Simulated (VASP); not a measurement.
# AgTe2W (P1) in VASP: single point with PBE

Aim: the single point of AgTe2W with PBE.

Program: VASP 6.6.1. These are calculated values, not measurements. Logs are shortened: lines on timing, memory, paths and dates and some standing lists are left out, and cuts for length are marked.

## Step 1: The cell of the first run

The typed cell holds 8 atoms: a = 6.102 Å, b = 6.075 Å, c = 7.356 Å, α = 65.69°, β = 65.29°, γ = 89.96°.

## Step 2: Single point, PBE

File POSCAR:

```
AgTe2W
1.0
    0.0019050000      6.1019070000     -0.0115540000
    6.0749620000      0.0019050000      0.0058560000
    3.0326930000      3.0632330000     -5.9605430000
Te W Ag
4 2 2
Direct
    0.3393900000      0.2753870000      0.7845610000
    0.6163090000      0.1479220000      0.1996470000
    0.8455160000      0.8346210000      0.8083060000
    0.1140960000      0.6022750000      0.2470280000
    0.4746760000      0.5474750000      0.0170880000
    0.2393470000      0.7111190000      0.4740870000
    0.0106900000      0.0145160000      0.0514520000
    0.7083340000      0.2232950000      0.4807390000
```

File INCAR.step1:

```
SYSTEM = AgTe2W
ALGO     = Normal         ! electronic algorithm
EDIFF    = 1E-6           ! SCF threshold, eV
ENCUT    = 400            ! plane-wave cutoff, eV
GGA      = PE             ! functional
GGA_COMPAT= .False.      
ISIF     = 2              ! what is computed and relaxed
ISMEAR   = -1             ! smearing method
LASPH    = .True.         ! aspherical terms in the spheres
LCHARG   = .True.         ! write CHGCAR
LMAXMIX  = 4              ! l up to which the mixer works
LORBIT   = 11             ! projections on sites
LREAL    = .False.        ! projectors in reciprocal space
LWAVE    = .False.        ! write WAVECAR
NBANDS   = 47             ! bands
NEDOS    = 2001           ! points of the DOS
NELM     = 120            ! most SCF steps
PREC     = Accurate       ! precision mode
SIGMA    = 0.1            ! smearing width, eV
```

File KPOINTS.step1:

```
Automatic mesh
0
Gamma
  4 4 3
  0.5 0 0.5
```

File INCAR.step2:

```
SYSTEM = AgTe2W
ALGO     = Normal         ! electronic algorithm
EDIFF    = 1E-6           ! SCF threshold, eV
ENCUT    = 400            ! plane-wave cutoff, eV
GGA      = PE             ! functional
GGA_COMPAT= .False.      
ICHARG   = 11             ! starting density
ISIF     = 2              ! what is computed and relaxed
ISMEAR   = -5             ! smearing method
LASPH    = .True.         ! aspherical terms in the spheres
LCHARG   = .False.        ! write CHGCAR
LMAXMIX  = 4              ! l up to which the mixer works
LORBIT   = 11             ! projections on sites
LREAL    = .False.        ! projectors in reciprocal space
LWAVE    = .False.        ! write WAVECAR
NEDOS    = 1001           ! points of the DOS
NELM     = 120            ! most SCF steps
PREC     = Accurate       ! precision mode
SIGMA    = 0.1            ! smearing width, eV
```

File KPOINTS.step2:

```
k-points
0
Gamma
  6 6 5
  0 0 0
```

Potentials or basis: VASP PAW PBE potentials, release 64 (Te, W_sv, Ag).

Run with:

```console
cat potpaw_PBE.64/Te/POTCAR potpaw_PBE.64/W_sv/POTCAR potpaw_PBE.64/Ag/POTCAR > POTCAR
cp INCAR.step1 INCAR
cp KPOINTS.step1 KPOINTS
mpirun -np 1 vasp_std > vasp.out
cp INCAR.step2 INCAR
cp KPOINTS.step2 KPOINTS
mpirun -np 1 vasp_std > vasp.out
```

OUTCAR:

```text
SYSTEM = AgTe2W
   EDIFF = 1E-6
   ENCUT = 400
   GGA = PE
   ICHARG = 11
   ISIF = 2
   ISMEAR = -5
   LASPH = .True.
   LORBIT = 11
   LREAL = .False.
   NELM = 120
   PREC = Accurate

 ion  position               nearest neighbor table
   1  0.339  0.275  0.785-   7 2.13   8 2.56   6 2.96   5 3.14
   2  0.616  0.148  0.200-   7 2.48   8 2.56   5 2.59   6 2.85
   3  0.846  0.835  0.808-   5 2.33   7 2.92   6 2.99   8 3.01
   4  0.114  0.602  0.247-   5 2.27   6 2.41   7 2.56   8 2.75
   5  0.475  0.547  0.017-   4 2.27   3 2.33   2 2.59   1 3.14
   6  0.239  0.711  0.474-   4 2.41   2 2.85   1 2.96   3 2.99
   7  0.011  0.015  0.051-   1 2.13   2 2.48   4 2.56   3 2.92
   8  0.708  0.223  0.481-   1 2.56   2 2.56   4 2.75   3 3.01

  LATTYP: Found a triclinic cell.
 ALAT       =     7.3465838981
 B/A-ratio  =     0.8269101946
 C/A-ratio  =     0.8305789903
 COS(alpha) =     0.0006239530
 COS(beta)  =     0.4124703819
 COS(gamma) =     0.4152768360

  Lattice vectors:

 A1 = (   3.0441740000,   3.0405790000,   5.9548450000)
 A2 = (   6.0749620000,   0.0019050000,   0.0058560000)
 A3 = (   0.0019050000,   6.1019070000,  -0.0115540000)

Analysis of symmetry for initial positions (statically):
=====================================================================
 Subroutine PRICEL returns:
 Original cell was already a primitive cell.

 Routine SETGRP: Setting up the symmetry group for a
 triclinic supercell.

 Subroutine GETGRP returns: Found  1 space group operations
 (whereof  1 operations were pure point group operations)
 out of a pool of  2 trial point group operations.

The static configuration has the point symmetry C_1 .

Analysis of symmetry for dynamics (positions and initial velocities):
=====================================================================
 Subroutine PRICEL returns:
 Original cell was already a primitive cell.

 Routine SETGRP: Setting up the symmetry group for a
 triclinic supercell.

 Subroutine GETGRP returns: Found  1 space group operations
 (whereof  1 operations were pure point group operations)
 out of a pool of  2 trial point group operations.

The dynamic configuration has the point symmetry C_1 .

 Subroutine INISYM returns: Found  1 space group operations
 (whereof  1 operations are pure point group operations),
 and found     1 'primitive' translations

----------------------------------------------------------------------------------------

                                     Primitive cell

  volume of cell :     220.8439

  direct lattice vectors                    reciprocal lattice vectors
     0.001905000  6.101907000 -0.011554000    -0.000132642  0.164042737  0.084237101
     6.074962000  0.001905000  0.005856000     0.164529302  0.000107247  0.083766762
     3.032693000  3.063233000 -5.960543000     0.000161901 -0.000317877 -0.167850939

  length of vectors
     6.101918236  6.074965121  7.355861343     0.184406959  0.184626036  0.167851318

  position of ions in fractional coordinates (direct lattice)
     0.339390000  0.275387000  0.784561000
     0.616309000  0.147922000  0.199647000
     0.845516000  0.834621000  0.808306000
     0.114096000  0.602275000  0.247028000
     0.474676000  0.547475000  0.017088000
     0.239347000  0.711119000  0.474087000
     0.010690000  0.014516000  0.051452000
     0.708334000  0.223295000  0.480739000

  ion indices of the primitive-cell ions
   primitive index   ion index
                 1           1
                 2           2
                 3           3
                 4           4
                 5           5
                 6           6
                 7           7
                 8           8

----------------------------------------------------------------------------------------

 KPOINTS: k-points

Automatic generation of k-mesh.
 Grid dimensions read from file:
 generate k-points for:    6    6    5

 Generating k-lattice:

  Cartesian coordinates                     Fractional coordinates (reciprocal lattice)
    -0.000022107  0.027340456  0.014039517     0.166666667  0.000000000 -0.000000000
     0.027421550  0.000017875  0.013961127     0.000000000  0.166666667  0.000000000
     0.000032380 -0.000063575 -0.033570188    -0.000000000  0.000000000  0.200000000

  Length of vectors
     0.030734493  0.030771006  0.033570264

  Shift w.r.t. Gamma in fractional coordinates (k-lattice)
     0.000000000  0.000000000  0.000000000

 TETIRR: Found    540 inequivalent tetrahedra from     1080

 Subroutine IBZKPT returns following result:
 ===========================================

 Found     92 irreducible k-points:

 Following reciprocal coordinates:
            Coordinates               Weight
  0.000000  0.000000  0.000000      1.000000
  0.166667  0.000000 -0.000000      2.000000
  0.333333  0.000000 -0.000000      2.000000
  0.500000  0.000000 -0.000000      1.000000
  0.000000  0.166667  0.000000      2.000000
  0.166667  0.166667  0.000000      2.000000
[... 16 lines left out ...]
  0.333333  0.000000  0.200000      2.000000
  0.500000  0.000000  0.200000      2.000000
 [... further k-points ...]
   k-points           NKPTS =     92   k-points in BZ     NKDIM =     92   number of bands    NBANDS=     44
   number of dos      NEDOS =   1001   number of ions     NIONS =      8
   total plane-waves  NPLWV =  76800
   dimension x,y,z NGX =    40 NGY =   40 NGZ =   48
   dimension x,y,z NGXF=    80 NGYF=   80 NGZF=   96
   ions per type =               4   2   2
   NGX,Y,Z   is equivalent  to a cutoff of  10.90, 10.95, 10.85 a.u.
   NGXF,Y,Z  is equivalent  to a cutoff of  21.80, 21.89, 21.70 a.u.
 SYSTEM =  AgTe2W
   PREC   = accura    normal or accurate (medium, high low for compatibility)
   ISTART =      0    job   : 0-new  1-cont  2-samecut
   ICHARG =     11    charge: 1-file 2-atom 10-const
   ISPIN  =      1    spin polarized calculation?
   LNONCOLLINEAR =      F non collinear calculations
   LSORBIT =      F    spin-orbit coupling
   LASPH  =      T    aspherical Exc in radial PAW
   ENCUT  =  400.0 eV  29.40 Ry    5.42 a.u.   9.95  9.91 12.00*2*pi/ulx,y,z
   NELM   =    120;   NELMIN=  2; NELMDL=  0     # of ELM steps
   EDIFF  = 0.1E-05   stopping-criterion for ELM
   LREAL  =      F    real-space projection
   EDIFFG = 0.1E-04   stopping-criterion for IOM
   NSW    =      0    number of steps for IOM
   IBRION =     -1    ionic relax: 0-MD 1-quasi-New 2-CG
   NFREE  =      0    steps in history (QN), initial steepest desc. (CG)
   ISIF   =      2    stress and relaxation
   ISYM   =      2    0-nonsym 1-usesym 2-fastsym
   POTIM  = 0.5000    time-step for ionic-motion
   TEBEG  =    0.0;   TEEND  =   0.0 temperature during run
   PSTRESS=    0.0 pullay stress
   NELECT =      74.0000    total number of electrons
   NUPDOWN=      -1.0000    fix difference up-down
   EMIN   =  10.00;   EMAX   =-10.00  energy-range for DOS
   EFERMI =   0.00;   METHOD = LEGACY
   ISMEAR =    -5;   SIGMA  =   0.10  broadening in eV -4-tet -1-fermi 0-gaus
   EFERMI_NEDOS =   21; number of points for ismear=-14 and -15
   IALGO  =     38    algorithm
   IMIX   =      4    mixing-type and parameters
     AMIX     =   0.40;   BMIX     =  1.00
     AMIX_MAG =   1.60;   BMIX_MAG =  1.00
  volume/ion in A,a.u.               =      27.61       186.29
  Fermi-wavevector in a.u.,A,eV,Ry     =   1.137078  2.148766 17.591606  1.292947
  Thomas-Fermi vector in A             =   2.273783
   LORBIT       =     11    0 simple, 1 ext, 2 COOP (PROOUT), +10 PAW based schemes
   GGA     = PE    functional components
   LHFCALC =     F    Hartree Fock is set to
   AEXX    =    0.0000 exact exchange contribution
   IVDW    =     0    specifies the selected vdW correction
   LEPSILON=     F    determine dielectric tensor
   LRPA    =     F    only Hartree local field effects (RPA)
 non-spin polarized calculation
 Fermi weights with tetrahedron method with Bloechl corrections
  energy-cutoff  :      400.00
  volume of cell :      220.84
 maximum number of plane-waves:      4030

 number of electron      74.0000005 magnetization

 Free energy of the ion-electron system (eV)
  ---------------------------------------------------
  ext. energy  EPLUGINS =         0.00000000
  ---------------------------------------------------
  free energy    TOTEN  =       -32.67058286 eV

  energy without entropy =      -32.67058286  energy(sigma->0) =      -32.67058286

 E-fermi :   6.4639     XC(G=0):  -9.7626

 val. band max:        6.5290697446   @ k =   0.3333  -0.3333   0.2000
 cond. band min:       6.4284439632   @ k =  -0.3333  -0.3333   0.2000
 fundamental gap:     -0.1006257814
 Fermi energy:         6.4639189429

 k-point     1 :       0.0000    0.0000    0.0000
  band No.  band energies     occupation
      1     -67.6688      2.00000
      2     -67.3804      2.00000
      3     -31.9861      2.00000
      4     -31.9556      2.00000
      5     -31.9298      2.00000
      6     -31.8013      2.00000
[... 36 lines left out ...]
     43       8.5806      0.00000
     44       9.5158      0.00000

 k-point     2 :       0.1667    0.0000   -0.0000
  band No.  band energies     occupation
      1     -67.6688      2.00000
      2     -67.3804      2.00000
      3     -31.9859      2.00000
      4     -31.9557      2.00000
      5     -31.9300      2.00000
      6     -31.8013      2.00000
[... 1026 lines left out ...]
 k-point    24 :       0.5000    0.0000    0.2000
  band No.  band energies     occupation
      1     -67.6688      2.00000
      2     -67.3804      2.00000
      3     -31.9855      2.00000
      4     -31.9557      2.00000
      5     -31.9302      2.00000
      6     -31.8014      2.00000
[... 36 lines left out ...]
     43       8.2826      0.00000
     44       8.6538      0.00000

 [... further k-points ...]

------------------------ aborting loop because EDIFF is reached ----------------------------------------

  FORCE on cell =-STRESS in cart. coord.  units (eV):
  Direction    XX          YY          ZZ          XY          YZ          ZX
  --------------------------------------------------------------------------------------
  -------------------------------------------------------------------------------------
  Total       13.8749038     27.7913172     24.0850243      2.8688668     18.6094841      1.9162586
  in kB      100.6596071    201.6203574    174.7319556     20.8130456    135.0080242     13.9020665
  external PRESSURE =     159.0039734 kB  Pullay stress =       0.0000000 kB

 VOLUME and BASIS-vectors are now :
 -----------------------------------------------------------------------------
  energy-cutoff  :      400.00
  volume of cell :      220.84
      direct lattice vectors                 reciprocal lattice vectors
     0.001905000  6.101907000 -0.011554000    -0.000132642  0.164042737  0.084237101
     6.074962000  0.001905000  0.005856000     0.164529302  0.000107247  0.083766762
     3.032693000  3.063233000 -5.960543000     0.000161901 -0.000317877 -0.167850939

 POSITION                                       TOTAL-FORCE (eV/Angst)
 -----------------------------------------------------------------------------------
      4.05294      4.47474     -4.67872         6.985123      4.976659      7.952659
      1.50526      4.37251     -1.19626        -0.564807     -3.045876     -1.442412
      7.52325      7.63688     -4.82282         1.393864      3.577810      3.874400
      4.40818      1.45405     -1.47021         0.635258     -6.116484     -3.860535
      3.37862      2.94982     -0.10413        -6.865950      1.129791      2.485276
      5.75824      2.91407     -2.82442         2.127386      3.173621     -2.464220
      0.24424      0.22287     -0.30672        -3.467284     -4.772248     -6.319448
      2.81579      5.79523     -2.87234        -0.243589      1.076726     -0.225718
 -----------------------------------------------------------------------------------
    total drift:                                0.001591      0.012241      0.003172

  FREE ENERGIE OF THE ION-ELECTRON SYSTEM (eV)
  ---------------------------------------------------
  free  energy   TOTEN  =       -32.6705828643 eV

  energy  without entropy=      -32.6705828643  energy(sigma->0) =      -32.67058286

 total charge

# of ion       s       p       d       tot
------------------------------------------
    1        1.366   2.062   0.104   3.532
    2        1.346   2.044   0.089   3.480
    3        1.376   2.043   0.081   3.500
    4        1.366   2.202   0.161   3.729
    5        2.373   6.214   3.718  12.305
    6        2.323   6.106   3.439  11.869
    7        0.570   0.555   9.256  10.381
    8        0.435   0.318   9.206   9.959
--------------------------------------------------
tot         11.156  21.543  26.055  58.755
```

Wall time 7.3 min (1 thread of Intel Xeon Platinum 8488C (Sapphire Rapids), shared host); peak memory 0.62 GiB.

What came out:

```yaml
Valence_electrons_inside_the_program's_atomic_spheres: Te 3.53, 3.48, 3.50, 3.73; W 12.30, 11.87; Ag 10.38, 9.96
```

Caveat: spin-orbit coupling is left out, which moves the levels of the heavy elements; tetrahedron occupations give inexact forces and stress in metals.
